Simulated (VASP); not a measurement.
# GaN in VASP: single point with PBEsol+D4

Aim: the single point of GaN with PBEsol+D4.

Everything below comes from runs of VASP 6.6.1. Logs are shortened: lines on timing, memory, paths and dates and some standing lists are left out, and cuts for length are marked.

**1. The cell of the first run**

The cell holds a slab with vacuum, 2 atoms: a = 3.184 Å, b = 3.184 Å, c = 21.400 Å, α = 90.00°, β = 90.00°, γ = 120.00°.

**2. Single point, PBEsol+D4**

Contents of INCAR:

```
SYSTEM = GaN
ALGO = Normal
DIPOL = 0.5 0.5 0.647
EDIFF = 1E-6
ENCUT = 520
GGA = PS
GGA_COMPAT = .FALSE.
IDIPOL = 3
ISIF = 2
ISMEAR = 0
IVDW = 13
LASPH = .TRUE.
LCHARG = .FALSE.
LDIPOL = .TRUE.
LREAL = .FALSE.
LWAVE = .FALSE.
NBANDS = 16
NELM = 120
NELMDL = -8
PREC = Accurate
SIGMA = 0.04
```

Contents of KPOINTS:

```
k-points
0
G
  12 12 1
  0 0 0
```

Contents of POSCAR:

```
GaN
1.0
    3.1835515776      0.0000000000      0.0000000000
   -1.5917757888      2.7570365405      0.0000000000
    0.0000000000      0.0000000000     21.4000000000
Ga N
1 1
Direct
    0.0000000000      0.0000000000      0.6461719755
    0.3333333333      0.6666666667      0.6475331059
```

Potentials or basis: VASP PAW PBE potentials, release 64 (Ga_d, N).

Started as:

```console
$ cat potpaw_PBE.64/Ga_d/POTCAR potpaw_PBE.64/N/POTCAR > POTCAR
$ mpirun -np 1 vasp_std > vasp.out
```

OUTCAR:

```text
SYSTEM = GaN
   EDIFF = 1E-6
   ENCUT = 520
   GGA = PS
   ISIF = 2
   ISMEAR = 0
   IVDW = 13
   LASPH = .TRUE.
   LREAL = .FALSE.
   NELM = 120
   NELMDL = -8
   PREC = Accurate

 ion  position               nearest neighbor table
   1  0.000  0.000  0.646-   2 1.84   2 1.84   2 1.84
   2  0.333  0.667  0.648-   1 1.84   1 1.84   1 1.84

  LATTYP: Found a hexagonal cell.
 ALAT       =     3.1835515776
 C/A-ratio  =     6.7220522358

  Lattice vectors:

 A1 = (   3.1835515776,   0.0000000000,   0.0000000000)
 A2 = (  -1.5917757888,   2.7570365405,   0.0000000000)
 A3 = (   0.0000000000,   0.0000000000,  21.4000000000)

Analysis of symmetry for initial positions (statically):
=====================================================================
 Subroutine PRICEL returns:
 Original cell was already a primitive cell.

 Routine SETGRP: Setting up the symmetry group for a
 hexagonal supercell.

 Subroutine GETGRP returns: Found  6 space group operations
 (whereof  6 operations were pure point group operations)
 out of a pool of 24 trial point group operations.

The static configuration has the point symmetry C_3v.

Analysis of symmetry for dynamics (positions and initial velocities):
=====================================================================
 Subroutine PRICEL returns:
 Original cell was already a primitive cell.

 Routine SETGRP: Setting up the symmetry group for a
 hexagonal supercell.

 Subroutine GETGRP returns: Found  6 space group operations
 (whereof  6 operations were pure point group operations)
 out of a pool of 24 trial point group operations.

The dynamic configuration has the point symmetry C_3v.

 Subroutine INISYM returns: Found  6 space group operations
 (whereof  6 operations are pure point group operations),
 and found     1 'primitive' translations

----------------------------------------------------------------------------------------

                                     Primitive cell

  volume of cell :     187.8314

  direct lattice vectors                    reciprocal lattice vectors
     3.183551578  0.000000000  0.000000000     0.314114590  0.181354143  0.000000000
    -1.591775789  2.757036541  0.000000000     0.000000000  0.362708287  0.000000000
     0.000000000  0.000000000 21.400000000     0.000000000  0.000000000  0.046728972

  length of vectors
     3.183551578  3.183551578 21.400000000     0.362708287  0.362708287  0.046728972

[... 79 lines left out ...]
   NFREE  =      0    steps in history (QN), initial steepest desc. (CG)
   ISIF   =      2    stress and relaxation
   ISYM   =      2    0-nonsym 1-usesym 2-fastsym
   POTIM  = 0.5000    time-step for ionic-motion
   TEBEG  =    0.0;   TEEND  =   0.0 temperature during run
   PSTRESS=    0.0 pullay stress
   NELECT =      18.0000    total number of electrons
   NUPDOWN=      -1.0000    fix difference up-down
   EMIN   =  10.00;   EMAX   =-10.00  energy-range for DOS
   EFERMI =   0.00;   METHOD = LEGACY
   ISMEAR =     0;   SIGMA  =   0.04  broadening in eV -4-tet -1-fermi 0-gaus
   EFERMI_NEDOS =   21; number of points for ismear=-14 and -15
   IALGO  =     38    algorithm
   IMIX   =      4    mixing-type and parameters
     AMIX     =   0.40;   BMIX     =  1.00
     AMIX_MAG =   1.60;   BMIX_MAG =  1.00
  volume/ion in A,a.u.               =      93.92       633.77
  Fermi-wavevector in a.u.,A,eV,Ry     =   0.749163  1.415713  7.636203  0.561245
  Thomas-Fermi vector in A             =   1.845619
   LORBIT       =      0    0 simple, 1 ext, 2 COOP (PROOUT), +10 PAW based schemes
   GGA     = PS    functional components
   LHFCALC =     F    Hartree Fock is set to
   AEXX    =    0.0000 exact exchange contribution
   IVDW    =    13    specifies the selected vdW correction
   LEPSILON=     F    determine dielectric tensor
   LRPA    =     F    only Hartree local field effects (RPA)
 non-spin polarized calculation
 Gauss-broadening in eV      SIGMA  =   0.04
  energy-cutoff  :      520.00
  volume of cell :      187.83
 maximum number of plane-waves:      5093
 NGX is ok and might be reduce to    24
   NGX = 11   NGY = 11   NGZ = 79

 number of electron      18.0000000 magnetization

 dipolmoment           0.000000      0.000000      0.008429 electrons x Angstroem

 Free energy of the ion-electron system (eV)
  ---------------------------------------------------
  ext. energy  EPLUGINS =         0.00000000
  ---------------------------------------------------
  free energy    TOTEN  =       -12.25354828 eV

  energy without entropy =      -12.25354828  energy(sigma->0) =      -12.25354828

 E-fermi :  -3.9622     XC(G=0):  -2.0803

 val. band max:       -4.1496442378   @ k =   0.3333   0.3333   0.0000
 cond. band min:      -1.8201107175   @ k =   0.0000   0.0000   0.0000
 fundamental gap:      2.3295335203
 Fermi energy:        -3.9622242260

 k-point     1 :       0.0000    0.0000    0.0000
  band No.  band energies     occupation
      1     -19.5031      2.00000
      2     -17.4666      2.00000
      3     -17.4666      2.00000
      4     -17.1777      2.00000
      5     -17.1777      2.00000
      6     -16.5166      2.00000
[... 338 lines left out ...]
      3     -17.2921      2.00000
      4     -17.2362      2.00000
      5     -17.1364      2.00000
      6     -14.9351      2.00000
[... 8 lines left out ...]
     15       7.2647      0.00000
     16       7.5814      0.00000

------------------------ aborting loop because EDIFF is reached ----------------------------------------

 vacuum level on the upper side and lower side of the slab       (xc-potential included)        -0.013        -0.188

  DFT-D4 for vdW energy calculation

  Edisp (eV):   -0.15101

  FORCE on cell =-STRESS in cart. coord.  units (eV):
  Direction    XX          YY          ZZ          XY          YZ          ZX
  --------------------------------------------------------------------------------------
  -------------------------------------------------------------------------------------
  Total      -0.33243    -0.33243    -0.01832    -0.00000     0.00000    -0.00000
  in kB      -2.83561    -2.83561    -0.15631    -0.00000     0.00000    -0.00000
  external pressure =       -1.94 kB  Pullay stress =        0.00 kB

 VOLUME and BASIS-vectors are now :
 -----------------------------------------------------------------------------
  energy-cutoff  :      520.00
  volume of cell :      187.83
      direct lattice vectors                 reciprocal lattice vectors
     3.183551578  0.000000000  0.000000000     0.314114590  0.181354143  0.000000000
    -1.591775789  2.757036541  0.000000000     0.000000000  0.362708287  0.000000000
     0.000000000  0.000000000 21.400000000     0.000000000  0.000000000  0.046728972

 POSITION                                       TOTAL-FORCE (eV/Angst)
 -----------------------------------------------------------------------------------
      0.00000      0.00000     13.82808        -0.000000      0.000000      0.112646
     -0.00000      1.83802     13.85721         0.000000      0.000000     -0.112646
 -----------------------------------------------------------------------------------
    total drift:                                0.000006     -0.000003     -0.000225

  FREE ENERGIE OF THE ION-ELECTRON SYSTEM (eV)
  ---------------------------------------------------
  free  energy   TOTEN  =       -12.4045565826 eV

  energy  without entropy=      -12.4045565826  energy(sigma->0) =      -12.40455658

 vacuum level on the upper side and lower side of the slab         1.210         1.034
```

stdout:

```text
POSCAR found type information on POSCAR GaN
 POSCAR found :  2 types and       2 ions
 scaLAPACK will be used
 -----------------------------------------------------------------------------
|                                                                             |
|                                                                             |
|     You enforced a specific xc type in the INCAR file but a different       |
|     I HOPE YOU KNOW WHAT YOU ARE DOING!                                     |
|                                                                             |
 -----------------------------------------------------------------------------

 LDA part: xc-table for (Slater+PW92), standard interpolation
 POSCAR, INCAR and KPOINTS ok, starting setup
 FFT: planning ... GRIDC
 FFT: planning ... GRID_SOFT
 FFT: planning ... GRID
 WAVECAR not read
 entering main loop
```

Wall time 2.8 min (1 thread of AMD EPYC 7R13, shared host); peak memory 0.3 GiB.

Results:

```
Free energy                : -12.4046 eV
Largest force              : 0.113 eV/Å
Band gap on the k mesh     : 2.33 eV (least direct gap 2.58 eV)
Dispersion energy per atom : -0.076 eV
```

Forces in eV/Å, atoms in the order of the input:
```
Ga   0.000  0.000  0.113
N    0.000  0.000 -0.113
```

Levels at points of the mesh, in eV from the valence-band top:
```csv
k point,band 5,band 6,band 7,band 8,band 9,band 10,band 11,band 12,band 13,band 14
"(0.00, 0.00, 0.00)",-13.03,-12.37,-2.68,-0.25,-0.25,2.33,4.92,5.25,5.70,6.08
"(0.50, 0.00, 0.00)",-12.98,-11.18,-6.20,-2.12,-0.36,4.77,5.37,8.40,9.42,9.75
```

Caveat: the PAW data sets were made with another functional, which shifts forces and pressure a little.
